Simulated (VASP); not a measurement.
# KBr (I4/mmm) in VASP: notebook

Runs on KBr. Level: HSE06. Tasks: single point.

Program: VASP 6.6.1. These are calculated values, not measurements. Logs are shortened: lines on timing, memory, paths and dates and some standing lists are left out, and cuts for length are marked.

## 1. The cell of the first run

It takes space group I4/mmm (No. 139, tetragonal). The conventional cell has a = 4.717 Å, b = 4.717 Å, c = 6.593 Å, α = 90.00°, β = 90.00°, γ = 90.00°. Within 4.3 Å of K (site symmetry 4/mmm) lie 6 Br at 3.30 to 3.34 Å. Within 4.3 Å of Br (site symmetry 4/mmm) lie 6 K at 3.30 to 3.34 Å.

## 2. Single point, HSE06 (epitaxial xy strain +1.0%)

The input, POSCAR:

```
KBr
1.0
    0.0000000000      3.3352702846      3.2966401176
    3.3352702846      0.0000000000      3.2966401176
    3.3352702846      3.3352702846      0.0000000000
K Br
1 1
Direct
    0.0000000000      0.0000000000      0.0000000000
    0.5000000000      0.5000000000      0.5000000000
```

The input, INCAR.step1:

```
SYSTEM = KBr
ALGO = Normal
EDIFF = 1E-5
ENCUT = 520
GGA = PE
ISIF = 2
ISMEAR = 0
LASPH = .TRUE.
LCHARG = .FALSE.
LREAL = .FALSE.
LWAVE = .TRUE.
NBANDS = 15
NELM = 60
PREC = Accurate
SIGMA = 0.01
```

The input, INCAR.step2:

```
SYSTEM = KBr
ALGO = Normal
EDIFF = 1E-6
ENCUT = 520
GGA = PE
HFSCREEN = 0.2079
ISIF = 2
ISMEAR = 0
ISTART = 1
LASPH = .TRUE.
LCHARG = .FALSE.
LHFCALC = .TRUE.
LREAL = .FALSE.
LWAVE = .FALSE.
NBANDS = 15
NELM = 60
PREC = Accurate
PRECFOCK = Normal
SIGMA = 0.01
```

The input, KPOINTS:

```
k-points
0
G
  4 4 4
  0 0 0
```

Potentials or basis: VASP PAW PBE potentials, release 64 (K_sv, Br).

Started as:

```console
$ cat potpaw_PBE.64/K_sv/POTCAR potpaw_PBE.64/Br/POTCAR > POTCAR
$ cp INCAR.step1 INCAR
$ mpirun -np 1 vasp_std > vasp.out
$ cp INCAR.step2 INCAR
$ mpirun -np 1 vasp_std > vasp.out
```

OUTCAR:

```text
SYSTEM = KBr
   EDIFF = 1E-6
   ENCUT = 520
   GGA = PE
   HFSCREEN = 0.2079
   ISIF = 2
   ISMEAR = 0
   ISTART = 1
   LASPH = .TRUE.
   LHFCALC = .TRUE.
   LREAL = .FALSE.
   NELM = 60
   PREC = Accurate
   PRECFOCK = Normal

 ion  position               nearest neighbor table
   1  0.000  0.000  0.000-   2 3.30   2 3.30
   2  0.500  0.500  0.500-   1 3.30   1 3.30

  LATTYP: Found a body centered tetragonal cell.
 ALAT       =     4.7167844707
 C/A-ratio  =     1.3978336887

  Lattice vectors:

 A1 = (   0.0000000000,  -3.3352702846,  -3.2966401176)
 A2 = (   0.0000000000,   3.3352702846,  -3.2966401176)
 A3 = (   3.3352702846,   0.0000000000,   3.2966401176)

Analysis of symmetry for initial positions (statically):
=====================================================================
 Subroutine PRICEL returns:
 Original cell was already a primitive cell.

 Routine SETGRP: Setting up the symmetry group for a
 body centered tetragonal supercell.

 Subroutine GETGRP returns: Found 16 space group operations
 (whereof 16 operations were pure point group operations)
 out of a pool of 16 trial point group operations.

The static configuration has the point symmetry D_4h.

Analysis of symmetry for dynamics (positions and initial velocities):
=====================================================================
 Subroutine PRICEL returns:
 Original cell was already a primitive cell.

 Routine SETGRP: Setting up the symmetry group for a
 body centered tetragonal supercell.

 Subroutine GETGRP returns: Found 16 space group operations
 (whereof 16 operations were pure point group operations)
 out of a pool of 16 trial point group operations.

The dynamic configuration has the point symmetry D_4h.

 Subroutine INISYM returns: Found 16 space group operations
 (whereof 16 operations are pure point group operations),
 and found     1 'primitive' translations

----------------------------------------------------------------------------------------

                                     Primitive cell

  volume of cell :      73.3438

  direct lattice vectors                    reciprocal lattice vectors
     0.000000000  3.335270285  3.296640118    -0.149912888  0.149912888  0.151669573
     3.335270285  0.000000000  3.296640118     0.149912888 -0.149912888  0.151669573
     3.335270285  3.335270285  0.000000000     0.149912888  0.149912888 -0.151669573

  length of vectors
     4.689548372  4.689548372  4.716784471     0.260674907  0.260674907  0.260674907

  position of ions in fractional coordinates (direct lattice)
     0.000000000  0.000000000  0.000000000
     0.500000000  0.500000000  0.500000000

  ion indices of the primitive-cell ions
   primitive index   ion index
                 1           1
                 2           2

----------------------------------------------------------------------------------------

 KPOINTS: k-points

Automatic generation of k-mesh.
 Grid dimensions read from file:
 generate k-points for:    4    4    4

 Generating k-lattice:

  Cartesian coordinates                     Fractional coordinates (reciprocal lattice)
    -0.037478222  0.037478222  0.037917393     0.250000000  0.000000000  0.000000000
     0.037478222 -0.037478222  0.037917393     0.000000000  0.250000000  0.000000000
     0.037478222  0.037478222 -0.037917393     0.000000000  0.000000000  0.250000000

  Length of vectors
     0.065168727  0.065168727  0.065168727

  Shift w.r.t. Gamma in fractional coordinates (k-lattice)
     0.000000000  0.000000000  0.000000000

 Subroutine IBZKPT returns following result:
 ===========================================

 Found     13 irreducible k-points:

 Following reciprocal coordinates:
            Coordinates               Weight
  0.000000  0.000000  0.000000      1.000000
  0.250000  0.000000  0.000000      8.000000
  0.500000  0.000000  0.000000      4.000000
  0.250000  0.250000  0.000000      2.000000
  0.500000  0.250000  0.000000      8.000000
 -0.250000  0.250000  0.000000      4.000000
  0.500000  0.500000  0.000000      1.000000
  0.250000  0.000000  0.250000      4.000000
  0.500000  0.000000  0.250000     16.000000
 -0.250000  0.000000  0.250000      8.000000
 -0.250000  0.500000  0.250000      4.000000
  0.500000  0.000000  0.500000      2.000000
 -0.250000  0.250000  0.500000      2.000000
   k-points           NKPTS =     13   k-points in BZ     NKDIM =     64   number of bands    NBANDS=     15
   number of dos      NEDOS =    301   number of ions     NIONS =      2
   total plane-waves  NPLWV =  46656
   dimension x,y,z NGX =    36 NGY =   36 NGZ =   36
   dimension x,y,z NGXF=    72 NGYF=   72 NGZF=   72
   ions per type =               1   1
   NGX,Y,Z   is equivalent  to a cutoff of  12.76, 12.76, 12.69 a.u.
   NGXF,Y,Z  is equivalent  to a cutoff of  25.52, 25.52, 25.38 a.u.
 SYSTEM =  KBr
   PREC   = accura    normal or accurate (medium, high low for compatibility)
   ISTART =      1    job   : 0-new  1-cont  2-samecut
   ICHARG =      0    charge: 1-file 2-atom 10-const
   ISPIN  =      1    spin polarized calculation?
   LNONCOLLINEAR =      F non collinear calculations
   LSORBIT =      F    spin-orbit coupling
   LASPH  =      T    aspherical Exc in radial PAW
   ENCUT  =  520.0 eV  38.22 Ry    6.18 a.u.   8.72  8.72  8.77*2*pi/ulx,y,z
   NELM   =     60;   NELMIN=  2; NELMDL=  0     # of ELM steps
   EDIFF  = 0.1E-05   stopping-criterion for ELM
   LREAL  =      F    real-space projection
   EDIFFG = 0.1E-04   stopping-criterion for IOM
   NSW    =      0    number of steps for IOM
   IBRION =     -1    ionic relax: 0-MD 1-quasi-New 2-CG
   NFREE  =      0    steps in history (QN), initial steepest desc. (CG)
   ISIF   =      2    stress and relaxation
   ISYM   =      3    0-nonsym 1-usesym 2-fastsym
   POTIM  = 0.5000    time-step for ionic-motion
   TEBEG  =    0.0;   TEEND  =   0.0 temperature during run
   PSTRESS=    0.0 pullay stress
   NELECT =      16.0000    total number of electrons
   NUPDOWN=      -1.0000    fix difference up-down
   EMIN   =  10.00;   EMAX   =-10.00  energy-range for DOS
   EFERMI =   0.00;   METHOD = LEGACY
   ISMEAR =     0;   SIGMA  =   0.01  broadening in eV -4-tet -1-fermi 0-gaus
   EFERMI_NEDOS =   21; number of points for ismear=-14 and -15
   IALGO  =     38    algorithm
   IMIX   =      1    mixing-type and parameters
     AMIX     =   0.40;   BMIX     =  1.00
     AMIX_MAG =   1.60;   BMIX_MAG =  1.00
  volume/ion in A,a.u.               =      36.67       247.47
  Fermi-wavevector in a.u.,A,eV,Ry     =   0.985508  1.862341 13.214341  0.971227
  Thomas-Fermi vector in A             =   2.116821
   LORBIT       =      0    0 simple, 1 ext, 2 COOP (PROOUT), +10 PAW based schemes
   GGA     = PE    functional components
   LHFCALC =     T    Hartree Fock is set to
   PRECFOCK=normal    Normal, Fast or Accurate (Low or Medium for compatibility)
   ENCUT4O =  -1.0   cutoff for four orbital integrals eV
   NKREDX  =     1    reduce k-point grid by
   NKREDY  =     1    reduce k-point grid by
   NKREDZ  =     1    reduce k-point grid by
   AEXX    =    0.2500 exact exchange contribution
   HFSCREEN=    0.2079 screening length (either q_TF or 0.3 A-1)
   HFSCREENC=   0.2079 screening length for correlation (either q_TF or 0.3 A-1)
   ENCUTFOCK=  -1.0 apply spherical cutoff to Coloumb kernel
   IVDW    =     0    specifies the selected vdW correction
   LEPSILON=     F    determine dielectric tensor
   LRPA    =     F    only Hartree local field effects (RPA)
 non-spin polarized calculation
 Gauss-broadening in eV      SIGMA  =   0.01
  energy-cutoff  :      520.00
  volume of cell :       73.34
 maximum number of plane-waves:      1988
 NGX is ok and might be reduce to    36

 number of electron      15.9999997 magnetization

 Free energy of the ion-electron system (eV)
  ---------------------------------------------------
  ext. energy  EPLUGINS =         0.00000000
  ---------------------------------------------------
  free energy    TOTEN  =        -7.17150004 eV

  energy without entropy =       -7.17150004  energy(sigma->0) =       -7.17150004

 E-fermi :  -2.6253     XC(G=0):  -6.1188

 val. band max:       -2.6882172236   @ k =   0.0000   0.0000   0.0000
 cond. band min:       2.8500743387   @ k =   0.0000   0.0000   0.0000
 fundamental gap:      5.5382915623
 Fermi energy:        -2.6252805831

 k-point     1 :       0.0000    0.0000    0.0000
  band No.  band energies     occupation
      1     -32.7011      2.00000
      2     -15.9879      2.00000
      3     -14.8238      2.00000
      4     -14.8232      2.00000
      5     -14.8232      2.00000
      6      -2.6917      2.00000
      7      -2.6917      2.00000
      8      -2.6882      2.00000
      9       2.8501      0.00000
     10       6.2457      0.00000
     11       6.2457      0.00000
     12       6.3174      0.00000
     13       7.1785      0.00000
     14       7.2390      0.00000
     15       9.9993      0.00000

 k-point     2 :       0.2500    0.0000    0.0000
  band No.  band energies     occupation
      1     -32.6985      2.00000
      2     -16.0776      2.00000
      3     -14.8256      2.00000
      4     -14.8248      2.00000
      5     -14.6921      2.00000
      6      -3.3546      2.00000
      7      -2.8601      2.00000
      8      -2.8585      2.00000
      9       4.1041      0.00000
     10       6.0643      0.00000
     11       6.9803      0.00000
     12       7.0205      0.00000
     13       7.9470      0.00000
     14       8.0178      0.00000
     15      11.0191      0.00000
[... 167 lines left out ...]
      3     -14.9084      2.00000
      4     -14.8588      2.00000
      5     -14.8553      2.00000
      6      -3.5387      2.00000
      7      -2.9888      2.00000
      8      -2.9800      2.00000
      9       4.4014      0.00000
     10       5.7161      0.00000
     11       7.9481      0.00000
     12       8.2406      0.00000
     13       8.5371      0.00000
     14       9.7536      0.00000
     15       9.8302      0.00000

 k-point    13 :      -0.2500    0.2500    0.5000
  band No.  band energies     occupation
      1     -32.6944      2.00000
      2     -15.9851      2.00000
      3     -14.8815      2.00000
      4     -14.8815      2.00000
      5     -14.7150      2.00000
      6      -3.2947      2.00000
      7      -3.2947      2.00000
      8      -3.2443      2.00000
      9       5.9595      0.00000
     10       5.9595      0.00000
     11       6.8087      0.00000
     12       7.7155      0.00000
     13       9.4543      0.00000
     14       9.7917      0.00000
     15      10.0932      0.00000

------------------------ aborting loop because EDIFF is reached ----------------------------------------

  FORCE on cell =-STRESS in cart. coord.  units (eV):
  Direction    XX          YY          ZZ          XY          YZ          ZX
  --------------------------------------------------------------------------------------
  -------------------------------------------------------------------------------------
  Total        0.0237734      0.0237734      0.1841730      0.0000000      0.0000000      0.0000000
  in kB        0.5193246      0.5193246      4.0232124      0.0000000      0.0000000      0.0000000
  external PRESSURE =       1.6872872 kB  Pullay stress =       0.0000000 kB

 VOLUME and BASIS-vectors are now :
 -----------------------------------------------------------------------------
  energy-cutoff  :      520.00
  volume of cell :       73.34
      direct lattice vectors                 reciprocal lattice vectors
     0.000000000  3.335270285  3.296640118    -0.149912888  0.149912888  0.151669573
     3.335270285  0.000000000  3.296640118     0.149912888 -0.149912888  0.151669573
     3.335270285  3.335270285  0.000000000     0.149912888  0.149912888 -0.151669573

 POSITION                                       TOTAL-FORCE (eV/Angst)
 -----------------------------------------------------------------------------------
      0.00000      0.00000      0.00000         0.000000      0.000000     -0.000000
      3.33527      3.33527      3.29664         0.000000      0.000000      0.000000
 -----------------------------------------------------------------------------------
    total drift:                               -0.000000     -0.000000     -0.000000

  FREE ENERGIE OF THE ION-ELECTRON SYSTEM (eV)
  ---------------------------------------------------
  free  energy   TOTEN  =        -7.1715000408 eV

  energy  without entropy=       -7.1715000408  energy(sigma->0) =       -7.17150004
```

Run time: 9.8 min. Hardware: 1 thread of Intel Xeon Platinum 8488C (Sapphire Rapids), shared host; peak memory 0.32 GiB.

Results:

```yaml
Free_energy: -7.1715 eV
Pressure: 0.2 GPa
Band_gap_on_the_k_mesh: 5.54 eV
```

Stress tensor (GPa, compression positive):
```
0.05 0.00 0.00
0.00 0.05 0.00
0.00 0.00 0.40
```

Caveat: the cell differs from its parent crystal (epitaxial xy strain +1.0%); the PAW data sets were made with another functional, which shifts forces and pressure a little.

(Part 1 of 2 ends here.)
